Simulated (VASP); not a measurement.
# Al16GeN14 (a cell with a defect) in VASP: single point with PBE

Aim: the single point of Al16GeN14 (a cell with a defect) with PBE.

Everything below comes from runs of VASP 6.6.1. Logs are shortened: lines on timing, memory, paths and dates and some standing lists are left out, and cuts for length are marked.

## 1. The cell of the first run

The cell holds a defect, 31 atoms: a = 6.260 Å, b = 6.260 Å, c = 10.035 Å, α = 90.00°, β = 90.00°, γ = 120.00°.

## 2. Single point, PBE

File INCAR:

```
SYSTEM = Al16GeN14
  PREC = Accurate
  ENCUT = 520
  EDIFF = 1E-6
  ISMEAR = -1
  SIGMA = 0.01
  LREAL = Auto
  LASPH = .TRUE.
  NELM = 120
  ALGO = Normal
  ISIF = 2
  LWAVE = .FALSE.
  LCHARG = .FALSE.
  GGA = PE
  NELECT = 130.0
  NBANDS = 87
  GGA_COMPAT = .FALSE.
```

File KPOINTS:

```
regular mesh
0
G
  1 1 1
  0 0 0
```

File POSCAR:

```
Al16GeN14
1.0
    6.2595139128      0.0000000578      0.0000000000
   -3.1297570064      5.4208980350      0.0000000000
    0.0000000000      0.0000000000     10.0348065929
Al N Ge
16 14 1
Direct
    0.3333122100      0.1738973191      0.2541824519
    0.1633510983      0.3466277503      0.5028731922
    0.3302954318      0.1762339523      0.7542537408
    0.1629426257      0.3297834429      1.0054726998
    0.3285829945      0.6656580520      0.2531955135
    0.2113651462      0.8882052858      0.5145238944
    0.3322272118      0.6663302782      0.7558811603
    0.1893518387      0.8401483154      0.9995377347
    0.8246762743      0.1600729505      0.2571700849
    0.6564866724      0.3355343443      0.5100992358
    0.8399591279      0.1719697588      0.7532244859
    0.6474524660      0.2969162349      0.9898591141
    0.8384917380      0.6282848215      0.1666809589
    0.6513922847      0.8541049531      0.5193980592
    0.8374281773      0.6714175184      0.7573902346
    0.6656610924      0.8349855270      1.0014715644
    0.3443330430      0.1987844082      0.4395398283
    0.1580490551      0.3285497060      0.1949850506
    0.3204655753      0.1626281084      0.9404544104
    0.1689200154      0.3395651046      0.6912683511
    0.3249999717      0.6850700691      0.4436855704
    0.3369125780      0.6623329668      0.9440646478
    0.1719704551      0.8408393734      0.6988634353
    0.8251620130      0.1785459618      0.4470276056
    0.6386997150      0.2854305816      0.1756134773
    0.8361532939      0.1599421848      0.9402388656
    0.6695261906      0.3382868418      0.6994972287
    0.6725933156      0.8194149175      0.1998123593
    0.8335676815      0.6553505664      0.9614123622
    0.6681211947      0.8342770962      0.7024547357
    0.8602894318      0.7079262759      0.3859176301
```

Potentials or basis: VASP PAW PBE potentials, release 64 (Al, N, Ge_d).

On the command line:

```console
> cat potpaw_PBE.64/Al/POTCAR potpaw_PBE.64/N/POTCAR potpaw_PBE.64/Ge_d/POTCAR > POTCAR
> mpirun -np 1 vasp_gam > vasp.out
```

OUTCAR:

```text
SYSTEM = Al16GeN14
   PREC = Accurate
   ENCUT = 520
   EDIFF = 1E-6
   ISMEAR = -1
   LREAL = Auto
   LASPH = .TRUE.
   NELM = 120
   ISIF = 2
   GGA = PE
   NELECT = 130.0

 ion  position               nearest neighbor table
   1  0.333  0.174  0.254-  25 1.85  17 1.86  18 1.89   6 3.04   4 3.06   5 3.09  10 3.11   2 3.11
                             9 3.12   8 3.13  13 3.14   9 3.14  12 3.16   5 3.17
   2  0.163  0.347  0.503-  20 1.89  17 1.90  24 1.92  21 1.93   6 3.03   5 3.04  11 3.06   7 3.07
                             9 3.08   1 3.11   3 3.12  14 3.12  10 3.12  10 3.14  14 3.15   6 3.25
   3  0.330  0.176  0.754-  19 1.87  20 1.87  23 1.90  27 1.92   6 2.87  12 2.93  10 3.02  11 3.06
                             7 3.06   4 3.06   8 3.07   2 3.12  15 3.12  15 3.14   7 3.20  11 3.20
   4  0.163  0.330  0.005-  19 1.88  26 1.89  18 1.90  22 1.91   1 3.06   3 3.06  11 3.08   5 3.08
                             7 3.10  16 3.11   8 3.12   9 3.12  12 3.13  12 3.14   8 3.15  16 3.15
   5  0.329  0.666  0.253-  21 1.92  18 1.92  28 1.94   2 3.04   8 3.06   4 3.08  13 3.08   1 3.09
                             9 3.10  16 3.12   9 3.16   1 3.17  14 3.20   6 3.22
   6  0.211  0.888  0.515-  17 1.85  23 1.87  21 1.88  31 2.30  10 2.79  14 2.87   3 2.87   2 3.03
                             1 3.04   7 3.07  15 3.18   5 3.22   2 3.25
   7  0.332  0.666  0.756-  20 1.89  22 1.89  30 1.90  23 1.90  14 2.94   8 2.99  16 3.06   3 3.06
                             6 3.07   2 3.07  11 3.09   4 3.10  15 3.11  15 3.15  11 3.17   3 3.20
   8  0.189  0.840  1.000-  22 1.85  19 1.86  29 1.97  13 2.55  12 2.86   7 2.99  16 3.00   5 3.06
                             3 3.07  15 3.09   4 3.12   1 3.13   4 3.15  16 3.26
   9  0.825  0.160  0.257-  25 1.89  24 1.91  18 1.91  28 1.94  13 3.03   2 3.08   5 3.10  16 3.11
                            14 3.11   1 3.12   4 3.12   1 3.14  10 3.15   5 3.16  12 3.18
  10  0.656  0.336  0.510-  17 1.84  24 1.88  27 1.90  31 2.37   6 2.79  14 3.00   3 3.02  15 3.08
                            11 3.08   1 3.11   2 3.12   2 3.14   9 3.15  14 3.26
  11  0.840  0.172  0.753-  26 1.88  20 1.89  30 1.90  27 1.90  14 2.92  12 2.94   3 3.06   2 3.06
                             4 3.08  10 3.08   7 3.09  16 3.09  15 3.13  15 3.13   7 3.17   3 3.20
  12  0.647  0.297  0.990-  26 1.84  19 1.85  25 1.87  29 1.96  13 2.53   8 2.86   3 2.93  11 2.94
                            16 2.95  15 3.09   4 3.13   4 3.14   1 3.16   9 3.18  16 3.31
  13  0.838  0.628  0.167-  25 1.87  28 1.97  29 2.07  31 2.24  12 2.53   8 2.55  16 2.64   9 3.03
                             5 3.08   1 3.14
  14  0.651  0.854  0.519-  30 1.85  24 1.90  21 1.93  31 2.35   6 2.87  11 2.92   7 2.94  10 3.00
                             9 3.11  15 3.11   2 3.12   2 3.15   5 3.20  10 3.26
  15  0.837  0.671  0.757-  30 1.88  27 1.90  23 1.91  29 2.05  16 3.05  10 3.08   8 3.09  12 3.09
                             7 3.11  14 3.11   3 3.12  11 3.13  11 3.13   3 3.14   7 3.15   6 3.18
  16  0.666  0.835  0.001-  26 1.87  22 1.87  29 1.93  28 1.99  13 2.64  12 2.95   8 3.00  15 3.05
                             7 3.06  11 3.09   4 3.11   9 3.11   5 3.12   4 3.15   8 3.26  12 3.31
  17  0.344  0.199  0.440-  10 1.84   6 1.85   1 1.86   2 1.90
  18  0.158  0.329  0.195-   1 1.89   4 1.90   9 1.91   5 1.92
  19  0.320  0.163  0.940-  12 1.85   8 1.86   3 1.87   4 1.88
  20  0.169  0.340  0.691-   3 1.87   7 1.89  11 1.89   2 1.89
  21  0.325  0.685  0.444-   6 1.88   5 1.92  14 1.93   2 1.93
[... 204 lines left out ...]
  Thomas-Fermi vector in A             =   2.323780
   LORBIT       =      0    0 simple, 1 ext, 2 COOP (PROOUT), +10 PAW based schemes
   GGA     = PE    functional components
   LHFCALC =     F    Hartree Fock is set to
   AEXX    =    0.0000 exact exchange contribution
   IVDW    =     0    specifies the selected vdW correction
   LEPSILON=     F    determine dielectric tensor
   LRPA    =     F    only Hartree local field effects (RPA)
 non-spin polarized calculation
  energy-cutoff  :      520.00
  volume of cell :      340.50
 maximum number of plane-waves:      4582
 NGX is ok and might be reduce to    48

 number of electron     130.0000002 magnetization

 Free energy of the ion-electron system (eV)
  ---------------------------------------------------
  ext. energy  EPLUGINS =         0.00000000
  ---------------------------------------------------
  free energy    TOTEN  =      -222.00043480 eV

  energy without entropy =     -222.00043473  energy(sigma->0) =     -222.00043476

 E-fermi :   8.6577     XC(G=0): -10.7753

 val. band max:        8.4970960256   @ k =   0.0000   0.0000   0.0000
 cond. band min:       8.8182990324   @ k =   0.0000   0.0000   0.0000
 fundamental gap:      0.3212030068
 Fermi energy:         8.6576954737

 k-point     1 :       0.0000    0.0000    0.0000
  band No.  band energies     occupation
      1     -15.8637      2.00000
      2     -15.8407      2.00000
      3     -15.7480      2.00000
      4     -15.5365      2.00000
      5     -15.5119      2.00000
      6      -8.7939      2.00000
[... 69 lines left out ...]
     76      11.7837      0.00000
     77      11.9722      0.00000
 [bands above 77 left out]

------------------------ aborting loop because EDIFF is reached ----------------------------------------

  FORCE on cell =-STRESS in cart. coord.  units (eV):
  Direction    XX          YY          ZZ          XY          YZ          ZX
  --------------------------------------------------------------------------------------
  -------------------------------------------------------------------------------------
  Total       -1.8907441      4.8059287    -12.7252333      5.1556111      6.5777062     -4.1970957
  in kB       -8.8965676     22.6134616    -59.8763721     24.2588315     30.9502524    -19.7487039
  external PRESSURE =     -15.3864927 kB  Pullay stress =       0.0000000 kB

 VOLUME and BASIS-vectors are now :
 -----------------------------------------------------------------------------
  energy-cutoff  :      520.00
  volume of cell :      340.50
      direct lattice vectors                 reciprocal lattice vectors
     6.259513913  0.000000058  0.000000000     0.159756813  0.092235641  0.000000000
    -3.129757006  5.420898035  0.000000000    -0.000000002  0.184471279  0.000000000
     0.000000000  0.000000000 10.034806593     0.000000000  0.000000000  0.099653141

 POSITION                                       TOTAL-FORCE (eV/Angst)
 -----------------------------------------------------------------------------------
      1.54212      0.94268      2.55067        -0.426920     -0.007305     -0.155632
     -0.06236      1.87903      5.04624         0.065002      0.138885     -0.144844
      1.51592      0.95535      7.56879         0.288701     -0.087293     -0.214386
     -0.01220      1.78772      0.05492        -0.166661     -0.004871     -0.600501
     -0.02658      3.60846      2.54077         0.498044     -0.389448     -0.305151
     -1.45682      4.81487      5.16315        -0.158815      0.181438     -0.104014
[... 23 lines left out ...]
      1.57103      4.52253      7.04900        -0.188870     -0.029538      0.357207
      3.16936      3.83760      3.87261         0.842915     -0.173072     -1.619603
 -----------------------------------------------------------------------------------
    total drift:                                0.000536     -0.001286      0.010404

  FREE ENERGIE OF THE ION-ELECTRON SYSTEM (eV)
  ---------------------------------------------------
  free  energy   TOTEN  =      -222.0004347979 eV

  energy  without entropy=     -222.0004347256  energy(sigma->0) =     -222.00043476
```

Run time: 73 s. Hardware: 1 thread of Intel Xeon 8481C, shared host; peak memory 0.42 GiB.

What came out:

* Free energy: -222.0004 eV
* Largest force: 2.288 eV/Å

Forces in eV/Å, atoms in the order of the input:
```
Al  -0.427 -0.007 -0.156
Al   0.065  0.139 -0.145
Al   0.289 -0.087 -0.214
Al  -0.167 -0.005 -0.601
Al   0.498 -0.389 -0.305
Al  -0.159  0.181 -0.104
Al   0.150  0.057 -0.319
Al  -0.557 -0.203 -0.870
Al   0.278 -0.367 -0.950
Al  -0.285 -0.207  0.033
Al  -0.026 -0.060 -0.186
Al   0.045  0.368 -0.660
Al  -0.572  0.486  0.322
Al  -0.724  0.425  0.426
Al   0.039 -0.196 -0.356
Al   0.056  0.029 -0.442
N    0.295  0.278  2.251
N   -0.409  0.311  0.522
N    0.276 -0.098  0.173
N   -0.193  0.182  0.160
N    0.318 -0.511  0.736
N    0.126  0.245  0.535
N   -0.153  0.140  0.457
N    0.292 -0.402  0.690
N    0.771 -0.748 -0.375
N    0.089 -0.162  0.110
N   -0.294  0.196  0.405
N   -0.386  0.659 -0.485
N    0.109 -0.051  0.609
N   -0.189 -0.030  0.357
Ge   0.843 -0.173 -1.620
```

Levels at points of the mesh, in eV from the Fermi level:
| k point | band 62 | band 63 | band 64 | band 65 | band 66 | band 67 | band 68 | band 69 |
| --- | --- | --- | --- | --- | --- | --- | --- | --- |
| (0.00, 0.00, 0.00) | -2.68 | -2.64 | -1.07 | -0.16 | 0.16 | 1.37 | 1.48 | 2.01 |

Caveat: the k points lie up to 1.16 Å⁻¹ apart, too coarse for converged energies, forces and pressures; the cell carries a net charge on a neutralising background, which shifts energy and pressure; the cell is charged against a uniform background, so pressure and absolute levels hang on convention.
